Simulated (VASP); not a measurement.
# CoSi2 in VASP: further runs

CoSi2 is run at these levels: PBE; tasks: single point.

All numbers are computed with VASP 6.6.1; they aren't measurements. Logs are shortened: lines on timing, memory, paths and dates and some standing lists are left out, and cuts for length are marked.

### Step 1. The cell of the first run

The cell holds a wire or tube with vacuum around it, 21 atoms: a = 16.600 Å, b = 17.300 Å, c = 3.790 Å, α = 90.00°, β = 90.00°, γ = 90.00°.

### Step 2. Single point, PBE

INCAR

```
SYSTEM = CoSi2
PREC     = Accurate       ! precision mode
ENCUT    = 520            ! plane-wave cutoff, eV
EDIFF    = 1E-6           ! SCF threshold, eV
ISMEAR   = 0              ! smearing method
SIGMA    = 0.05           ! smearing width, eV
LREAL    = Auto         
LASPH    = .TRUE.         ! aspherical terms in the spheres
NELM     = 60             ! most SCF steps
ALGO     = Normal         ! electronic algorithm
ISIF     = 2              ! what is computed and relaxed
LWAVE    = .FALSE.        ! write WAVECAR
LCHARG   = .TRUE.         ! write CHGCAR
GGA      = PE             ! functional
LELF     = .TRUE.         ! ELF
LVHAR    = .TRUE.       
NBANDS   = 76             ! bands
```

KPOINTS

```
Automatic mesh
0
G
  1 1 14
  0 0 0
```

POSCAR

```
CoSi2
1.0
   16.6000000000      0.0000000000      0.0000000000
    0.0000000000     17.3000000000      0.0000000000
    0.0000000000      0.0000000000      3.7899819401
Co Si
7 14
Direct
    0.5000000000      0.5000000000      0.0000000000
    0.3858439175      0.6549087821      0.5000000000
    0.3858439175      0.3450912179      0.5000000000
    0.6141560825      0.6549087821      0.5000000000
    0.6141560825      0.3450912179      0.5000000000
    0.2716878349      0.5000000000      1.0000000000
    0.7283121651      0.5000000000      0.0000000000
    0.6141560825      0.5774543911      0.0000000000
    0.6141560825      0.2676368268      0.0000000000
    0.5000000000      0.5774543911      0.5000000000
    0.5000000000      0.2676368268      0.5000000000
    0.5000000000      0.7323631732      0.5000000000
    0.5000000000      0.4225456089      0.5000000000
    0.6141560825      0.7323631732      0.0000000000
    0.6141560825      0.4225456089      0.0000000000
    0.2716878349      0.4225456089      0.5000000000
    0.3858439175      0.7323631732      1.0000000000
    0.3858439175      0.4225456089      1.0000000000
    0.3858439175      0.5774543911      1.0000000000
    0.3858439175      0.2676368268      1.0000000000
    0.2716878349      0.5774543911      0.5000000000
```

Potentials or basis: VASP PAW PBE potentials, release 64 (Co, Si).

On the command line:

```bash
$ cat potpaw_PBE.64/Co/POTCAR potpaw_PBE.64/Si/POTCAR > POTCAR
$ mpirun -np 1 vasp_std > vasp.out
```

OUTCAR:

```text
SYSTEM = CoSi2
   PREC = Accurate
   ENCUT = 520
   EDIFF = 1E-6
   ISMEAR = 0
   LREAL = Auto
   LASPH = .TRUE.
   NELM = 60
   ISIF = 2
   GGA = PE

 ion  position               nearest neighbor table
   1  0.500  0.500  0.000-   8 2.32  15 2.32  18 2.32  19 2.32  13 2.32  10 2.32  10 2.32  13 2.32

   2  0.386  0.655  0.500-  10 2.32  19 2.32  19 2.32  12 2.32  21 2.32  17 2.32  17 2.32
   3  0.386  0.345  0.500-  13 2.32  18 2.32  18 2.32  11 2.32  16 2.32  20 2.32  20 2.32
   4  0.614  0.655  0.500-  10 2.32   8 2.32   8 2.32  12 2.32  14 2.32  14 2.32
   5  0.614  0.345  0.500-  13 2.32  15 2.32  15 2.32  11 2.32   9 2.32   9 2.32
   6  0.272  0.500  0.000-  16 2.32  21 2.32  16 2.32  21 2.32  19 2.32  18 2.32
   7  0.728  0.500  0.000-   8 2.32  15 2.32
   8  0.614  0.577  0.000-   4 2.32   4 2.32   1 2.32   7 2.32  10 2.68  10 2.68  14 2.68  15 2.68

   9  0.614  0.268  0.000-   5 2.32   5 2.32  11 2.68  11 2.68  15 2.68
  10  0.500  0.577  0.500-   2 2.32   4 2.32   1 2.32   1 2.32  19 2.68   8 2.68   8 2.68  19 2.68
                            12 2.68  13 2.68
  11  0.500  0.268  0.500-   3 2.32   5 2.32   9 2.68  20 2.68   9 2.68  20 2.68  13 2.68
  12  0.500  0.732  0.500-   2 2.32   4 2.32  14 2.68  17 2.68  14 2.68  17 2.68  10 2.68
  13  0.500  0.423  0.500-   3 2.32   5 2.32   1 2.32   1 2.32  18 2.68  15 2.68  15 2.68  18 2.68
                            11 2.68  10 2.68
  14  0.614  0.732  0.000-   4 2.32   4 2.32  12 2.68  12 2.68   8 2.68
  15  0.614  0.423  0.000-   5 2.32   5 2.32   1 2.32   7 2.32  13 2.68  13 2.68   9 2.68   8 2.68

  16  0.272  0.423  0.500-   3 2.32   6 2.32   6 2.32  18 2.68  18 2.68  21 2.68
  17  0.386  0.732  0.000-   2 2.32   2 2.32  12 2.68  12 2.68  19 2.68
  18  0.386  0.423  0.000-   3 2.32   3 2.32   1 2.32   6 2.32  13 2.68  13 2.68  20 2.68  16 2.68
                            16 2.68  19 2.68
  19  0.386  0.577  0.000-   2 2.32   2 2.32   1 2.32   6 2.32  10 2.68  10 2.68  17 2.68  21 2.68
                            21 2.68  18 2.68
  20  0.386  0.268  0.000-   3 2.32   3 2.32  11 2.68  11 2.68  18 2.68
  21  0.272  0.577  0.500-   2 2.32   6 2.32   6 2.32  19 2.68  19 2.68  16 2.68

  LATTYP: Found a simple orthorhombic cell.
 ALAT       =     3.7899819401
 B/A-ratio  =     4.3799681007
 C/A-ratio  =     4.5646655508

  Lattice vectors:

 A1 = (   0.0000000000,   0.0000000000,   3.7899819401)
 A2 = (  16.6000000000,   0.0000000000,   0.0000000000)
 A3 = (   0.0000000000,  17.3000000000,   0.0000000000)

Analysis of symmetry for initial positions (statically):
=====================================================================
 Subroutine PRICEL returns:
 Original cell was already a primitive cell.

 Routine SETGRP: Setting up the symmetry group for a
 simple orthorhombic supercell.

 Subroutine GETGRP returns: Found  4 space group operations
 (whereof  4 operations were pure point group operations)
 out of a pool of  8 trial point group operations.

The static configuration has the point symmetry C_2v.

Analysis of symmetry for dynamics (positions and initial velocities):
=====================================================================
 Subroutine PRICEL returns:
 Original cell was already a primitive cell.

 Routine SETGRP: Setting up the symmetry group for a
 simple orthorhombic supercell.

 Subroutine GETGRP returns: Found  4 space group operations
 (whereof  4 operations were pure point group operations)
 out of a pool of  8 trial point group operations.

The dynamic configuration has the point symmetry C_2v.

 Subroutine INISYM returns: Found  4 space group operations
 (whereof  4 operations are pure point group operations),
 and found     1 'primitive' translations

----------------------------------------------------------------------------------------

                                     Primitive cell

  volume of cell :    1088.4070

  direct lattice vectors                    reciprocal lattice vectors
    16.600000000  0.000000000  0.000000000     0.060240964  0.000000000  0.000000000
     0.000000000 17.300000000  0.000000000     0.000000000  0.057803468  0.000000000
     0.000000000  0.000000000  3.789981940     0.000000000  0.000000000  0.263853500

  length of vectors
    16.600000000 17.300000000  3.789981940     0.060240964  0.057803468  0.263853500

  position of ions in fractional coordinates (direct lattice)
     0.500000000  0.500000000  0.000000000
     0.385843917  0.654908782  0.500000000
     0.385843917  0.345091218  0.500000000
     0.614156083  0.654908782  0.500000000
     0.614156083  0.345091218  0.500000000
     0.271687835  0.500000000  0.000000000
[... 13 lines left out ...]
     0.385843917  0.267636827  0.000000000
     0.271687835  0.577454391  0.500000000

  ion indices of the primitive-cell ions
   primitive index   ion index
                 1           1
                 2           2
                 3           3
                 4           4
                 5           5
                 6           6
[... 13 lines left out ...]
                20          20
                21          21

----------------------------------------------------------------------------------------

 KPOINTS: Automatic mesh

Automatic generation of k-mesh.
 Grid dimensions read from file:
 generate k-points for:    1    1   14

 Generating k-lattice:

  Cartesian coordinates                     Fractional coordinates (reciprocal lattice)
     0.060240964  0.000000000  0.000000000     1.000000000  0.000000000  0.000000000
     0.000000000  0.057803468  0.000000000     0.000000000  1.000000000  0.000000000
     0.000000000  0.000000000  0.018846679     0.000000000  0.000000000  0.071428571

  Length of vectors
     0.060240964  0.057803468  0.018846679

  Shift w.r.t. Gamma in fractional coordinates (k-lattice)
     0.000000000  0.000000000  0.000000000

 Subroutine IBZKPT returns following result:
 ===========================================

 Found      8 irreducible k-points:

 Following reciprocal coordinates:
            Coordinates               Weight
  0.000000  0.000000  0.000000      1.000000
  0.000000  0.000000  0.071429      2.000000
  0.000000  0.000000  0.142857      2.000000
  0.000000  0.000000  0.214286      2.000000
  0.000000  0.000000  0.285714      2.000000
  0.000000  0.000000  0.357143      2.000000
  0.000000  0.000000  0.428571      2.000000
  0.000000  0.000000  0.500000      1.000000
   k-points           NKPTS =      8   k-points in BZ     NKDIM =      8   number of bands    NBANDS=     76
   number of dos      NEDOS =    301   number of ions     NIONS =     21
   total plane-waves  NPLWV = 493920
   dimension x,y,z NGX =   126 NGY =  140 NGZ =   28
   dimension x,y,z NGXF=   252 NGYF=  280 NGZF=   56
   ions per type =               7  14
   NGX,Y,Z   is equivalent  to a cutoff of  12.62, 13.45, 12.28 a.u.
   NGXF,Y,Z  is equivalent  to a cutoff of  25.24, 26.91, 24.56 a.u.
 SYSTEM =  CoSi2
   PREC   = accura    normal or accurate (medium, high low for compatibility)
   ISTART =      0    job   : 0-new  1-cont  2-samecut
   ICHARG =      2    charge: 1-file 2-atom 10-const
   ISPIN  =      1    spin polarized calculation?
   LNONCOLLINEAR =      F non collinear calculations
   LSORBIT =      F    spin-orbit coupling
   LASPH  =      T    aspherical Exc in radial PAW
   ENCUT  =  520.0 eV  38.22 Ry    6.18 a.u.  30.86 32.17  7.05*2*pi/ulx,y,z
   NELM   =     60;   NELMIN=  2; NELMDL= -5     # of ELM steps
   EDIFF  = 0.1E-05   stopping-criterion for ELM
   LREAL  =      T    real-space projection
   EDIFFG = 0.1E-04   stopping-criterion for IOM
   NSW    =      0    number of steps for IOM
   IBRION =     -1    ionic relax: 0-MD 1-quasi-New 2-CG
   NFREE  =      0    steps in history (QN), initial steepest desc. (CG)
   ISIF   =      2    stress and relaxation
   ISYM   =      2    0-nonsym 1-usesym 2-fastsym
   POTIM  = 0.5000    time-step for ionic-motion
   TEBEG  =    0.0;   TEEND  =   0.0 temperature during run
   PSTRESS=    0.0 pullay stress
   NELECT =     119.0000    total number of electrons
   NUPDOWN=      -1.0000    fix difference up-down
   EMIN   =  10.00;   EMAX   =-10.00  energy-range for DOS
   EFERMI =   0.00;   METHOD = LEGACY
   ISMEAR =     0;   SIGMA  =   0.05  broadening in eV -4-tet -1-fermi 0-gaus
   EFERMI_NEDOS =   21; number of points for ismear=-14 and -15
   IALGO  =     38    algorithm
   IMIX   =      4    mixing-type and parameters
     AMIX     =   0.40;   BMIX     =  1.00
     AMIX_MAG =   1.60;   BMIX_MAG =  1.00
  volume/ion in A,a.u.               =      51.83       349.76
  Fermi-wavevector in a.u.,A,eV,Ry     =   0.782817  1.479309  8.337676  0.612802
  Thomas-Fermi vector in A             =   1.886618
   LORBIT       =      0    0 simple, 1 ext, 2 COOP (PROOUT), +10 PAW based schemes
   GGA     = PE    functional components
   LHFCALC =     F    Hartree Fock is set to
   AEXX    =    0.0000 exact exchange contribution
   IVDW    =     0    specifies the selected vdW correction
   LEPSILON=     F    determine dielectric tensor
   LRPA    =     F    only Hartree local field effects (RPA)
 non-spin polarized calculation
 Gauss-broadening in eV      SIGMA  =   0.05
  energy-cutoff  :      520.00
  volume of cell :     1088.41
 maximum number of plane-waves:     29408
 NGX is ok and might be reduce to   126

 number of electron     119.0000016 magnetization

 Free energy of the ion-electron system (eV)
  ---------------------------------------------------
  ext. energy  EPLUGINS =         0.00000000
  ---------------------------------------------------
  free energy    TOTEN  =      -119.35265491 eV

  energy without entropy =     -119.33225143  energy(sigma->0) =     -119.34245317

 E-fermi :  -0.9237     XC(G=0):  -4.2130

 val. band max:       -0.9300741692   @ k =   0.0000   0.0000   0.4286
 cond. band min:      -0.9008447002   @ k =   0.0000   0.0000   0.0714
 fundamental gap:      0.0292294690
 Fermi energy:        -0.9236645369

 k-point     1 :       0.0000    0.0000    0.0000
  band No.  band energies     occupation
      1     -13.1136      2.00000
      2     -12.1191      2.00000
      3     -11.6033      2.00000
      4     -10.7745      2.00000
      5     -10.5413      2.00000
      6      -9.8092      2.00000
[... 63 lines left out ...]
     70       1.2214      0.00000
     71       1.3112      0.00000
[... 516 lines left out ...]
     70       0.7427      0.00000
     71       0.8190      0.00000
 [bands above 71 left out]

------------------------ aborting loop because EDIFF is reached ----------------------------------------

  FORCE on cell =-STRESS in cart. coord.  units (eV):
  Direction    XX          YY          ZZ          XY          YZ          ZX
  --------------------------------------------------------------------------------------
  -------------------------------------------------------------------------------------
  Total      -14.7330021    -11.3437127    -10.5013030      0.0000000      0.0000000      0.0000000
  in kB      -21.6875505    -16.6983850    -15.4583252      0.0000000      0.0000000      0.0000000
  external PRESSURE =     -17.9480869 kB  Pullay stress =       0.0000000 kB

 VOLUME and BASIS-vectors are now :
 -----------------------------------------------------------------------------
  energy-cutoff  :      520.00
  volume of cell :     1088.41
      direct lattice vectors                 reciprocal lattice vectors
    16.600000000  0.000000000  0.000000000     0.060240964  0.000000000  0.000000000
     0.000000000 17.300000000  0.000000000     0.000000000  0.057803468  0.000000000
     0.000000000  0.000000000  3.789981940     0.000000000  0.000000000  0.263853500

 POSITION                                       TOTAL-FORCE (eV/Angst)
 -----------------------------------------------------------------------------------
      8.30000      8.65000      0.00000        -0.069348      0.000000     -0.000000
      6.40501     11.32992      1.89499         0.064415      0.540132     -0.000000
      6.40501      5.97008      1.89499         0.064415     -0.540132      0.000000
     10.19499     11.32992      1.89499        -0.361066      0.355736      0.000000
     10.19499      5.97008      1.89499        -0.361066     -0.355736     -0.000000
      4.51002      8.65000      0.00000        -0.199417      0.000000     -0.000000
[... 13 lines left out ...]
      6.40501      4.63012      0.00000         0.411702      0.712635     -0.000000
      4.51002      9.98996      1.89499         0.838227     -0.220835      0.000000
 -----------------------------------------------------------------------------------
    total drift:                               -0.000314      0.000000      0.000000

  FREE ENERGIE OF THE ION-ELECTRON SYSTEM (eV)
  ---------------------------------------------------
  free  energy   TOTEN  =      -119.3526549107 eV

  energy  without entropy=     -119.3322514301  energy(sigma->0) =     -119.34245317
```

Wall time 29 min (1 thread of Intel Xeon Platinum 8488C (Sapphire Rapids), shared host); peak memory 1.1 GiB.

What came out:

| Property | Result |
| --- | --- |
| Free energy | -119.3527 eV |
| Largest force | 2.235 eV/Å |
| Band gap on the k mesh | zero (an odd number of electrons rules out a gap without spin polarisation) |

Forces in eV/Å, atoms in the order of the input:
```
Co  -0.069  0.000  0.000
Co   0.064  0.540  0.000
Co   0.064 -0.540  0.000
Co  -0.361  0.356  0.000
Co  -0.361 -0.356  0.000
Co  -0.199  0.000  0.000
Co  -2.235  0.000  0.000
Si   0.734 -0.464  0.000
Si  -0.447  0.444  0.000
Si   0.160  0.283  0.000
Si   0.236  0.726  0.000
Si   0.236 -0.726  0.000
Si   0.160 -0.283  0.000
Si  -0.447 -0.444  0.000
Si   0.734  0.464  0.000
Si   0.838  0.221  0.000
Si   0.412 -0.713  0.000
Si  -0.385 -0.042  0.000
Si  -0.385  0.042  0.000
Si   0.412  0.713  0.000
Si   0.838 -0.221  0.000
```

Levels at points of the mesh, in eV from the Fermi level:
```
           k point  band 56  band 57  band 58  band 59  band 60  band 61  band 62  band 63
(0.00, 0.00, 0.00)    -0.19    -0.15    -0.02     0.22     0.54     0.58     0.92     1.14
(0.00, 0.00, 0.50)    -0.59    -0.52    -0.36    -0.34    -0.34    -0.07    -0.05     0.26
```

Caveat: an odd number of electrons without spin polarisation forces a metal; a magnetic or distorted state may lie lower.

### Step 3. Single point, PBE

INCAR

```
PREC = Accurate
ENCUT = 520
EDIFF = 1E-6
ISMEAR = 0
SIGMA = 0.05
LREAL = Auto
LASPH = True
NELM = 80
ALGO = Normal
ISIF = 2
LWAVE = False
LCHARG = False
GGA = PE
NBANDS = 76
```

KPOINTS

```
Automatic mesh
0
Gamma
  1 1 14
```

POSCAR, as its differences from that of step 2:

```diff
@@ -21,6 +21,5 @@
     0.5000000000      0.4225456089      0.5000000000
-    0.6141560825      0.7323631732      0.0000000000
     0.6141560825      0.4225456089      0.0000000000
     0.2716878349      0.4225456089      0.5000000000
-    0.3858439175      0.7323631732      1.0000000000
+    0.7283121651      0.4225456089      0.5000000000
     0.3858439175      0.4225456089      1.0000000000
@@ -29 +28,2 @@
     0.2716878349      0.5774543911      0.5000000000
+    0.7283121651      0.5774543911      0.5000000000
```

Potentials or basis: VASP PAW PBE potentials, release 64 (Co, Si).

On the command line:

```bash
$ cat potpaw_PBE.64/Co/POTCAR potpaw_PBE.64/Si/POTCAR > POTCAR
$ mpirun -np 1 vasp_std > vasp.out
```

It took 27 min on 1 thread of Intel Xeon Platinum 8488C (Sapphire Rapids), shared host; peak memory 1.1 GiB.

Results (log left out):

```
Free energy            : -121.0753 eV
Largest force          : 1.320 eV/Å
Band gap on the k mesh : zero (an odd number of electrons rules out a gap without spin polarisation)
```

Forces in eV/Å, atoms in the order of the input:
```
Co   0.000 -0.038  0.000
Co   0.335 -0.012  0.000
Co  -0.219 -0.513  0.000
Co  -0.335 -0.012  0.000
Co   0.219 -0.513  0.000
Co  -0.236  0.053  0.000
Co   0.236  0.053  0.000
Si   0.025  0.258  0.000
Si  -0.357  0.628  0.000
Si   0.000  0.608  0.000
Si   0.000  0.760  0.000
Si   0.000 -1.320  0.000
Si   0.000 -0.226  0.000
Si   0.208  0.025  0.000
Si   0.770  0.213  0.000
Si  -0.770  0.213  0.000
Si  -0.208  0.025  0.000
Si  -0.025  0.258  0.000
Si   0.357  0.628  0.000
Si   0.697 -0.544  0.000
Si  -0.697 -0.544  0.000
```

Levels at points of the mesh, in eV from the Fermi level:
```csv
k point,band 56,band 57,band 58,band 59,band 60,band 61,band 62,band 63
"(0.00, 0.00, 0.00)",-0.23,0.00,0.07,0.13,0.35,0.72,0.74,1.30
"(0.00, 0.00, 0.50)",-0.75,-0.63,-0.62,-0.52,-0.32,-0.31,-0.13,-0.06
```

Caveat: an odd number of electrons without spin polarisation forces a metal; a magnetic or distorted state may lie lower.

The gap in the log of VASP goes by the Fermi energy; the results here count the filled bands.